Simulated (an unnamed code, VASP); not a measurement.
## One calculation of AsP, two programs

The input INCAR:

```
SYSTEM = AsP
PREC = Accurate
ENCUT = 400
EDIFF = 1E-6
ISMEAR = 0
SIGMA = 0.02
LREAL = .False.
LASPH = .True.
NELM = 120
ALGO = Normal
ISIF = 2
LWAVE = .False.
LCHARG = .True.
LDIPOL = .True.
IDIPOL = 3
DIPOL = 0.5 0.5 0.500
GGA = PE
IVDW = 12
LELF = .True.
LVHAR = .True.
LVACPOTAV = .True.
NBANDS = 12
GGA_COMPAT = .False.
NELMDL = -8
```

File KPOINTS:

```
Automatic mesh
0
Gamma
  9 9 1
  0 0 0
```

POSCAR

```
AsP
1.0
    3.5220000000      0.0000000000      0.0000000000
   -1.7610000000      3.0501414721      0.0000000000
    0.0000000000      0.0000000000     28.0000000000
P As
1 1
Direct
    0.3333333333      0.6666666667      0.5101250000
    0.6666666667      0.3333333333      0.4898750000
```

Input for the unnamed code:

```yaml
crystal:
  lattice:
    - [3.522, 0.0, 0.0]
    - [-1.761, 3.0501414721, 0.0]
    - [0.0, 0.0, 28.0]
  atoms:
    - { symbol: P, position: [0.3333333333, 0.6666666667, 0.510125] }
    - { symbol: As, position: [0.6666666667, 0.3333333333, 0.489875] }
  periodic: [true, true, false]
basis:
  ecutwfc: 420
kpoints:
  mp_grid: { grid: [9, 9, 1] }
hamiltonian:
  xc: pbe
  dispersion: d3bj
scf:
  occupations: { method: gaussian, width: 0.02 }
output:
  forces: true
  stress: true
  eigenvalues: true
```

Alike in both runs: task single point; functional PBE; dispersion D3(BJ); k mesh 9 × 9 × 1; occupations gaussian, width 0.02 eV; no spin polarisation.

|  | VASP | unnamed code |
| --- | --- | --- |
| version | VASP 6.6.1 | unnamed code |
| potentials or method | VASP PAW PBE potentials, release 64 (P, As) | scalar-relativistic, plane waves, PAW |
| plane-wave cutoff (eV) | 400 | 420 |
| valence electrons in the cell | 10 | 20 |

VASP gave:

```
gap on the k mesh at the Fermi level (eV)  : none
rms of the force components (eV/Å)         : 2.216
work function, face that differs most (eV) : 4.23
```

Problem. Which values does the unnamed code return?

Solution. gap on the k mesh at the Fermi level (eV): none; rms of the force components (eV/Å): 2.198; work function, face that differs most (eV): 4.25.

Atom by atom the forces differ by 0.018 eV/Å (rms over components). A gap of «none» marks a metal or a gap that the smearing closes. VASP's potentials hold 10 valence electrons a cell and the unnamed code's 20, so a difference there can come from the potentials and not from the codes.

Cost of the runs:

- unnamed code: 4.4 s of wall time on 1 thread of an Intel Xeon Platinum 8559C (Emerald Rapids), started by `dft run input.yaml --threads 1 --pin off --max-ram 3072MiB --backend cpu --events-out ev --progress --plain --runs-dir out`.

Each time is that of a single run on a host shared with other jobs, which can slow it. A run may also have computed things that aren't shown. The unnamed code was a development build. These times show the scale of the cost.
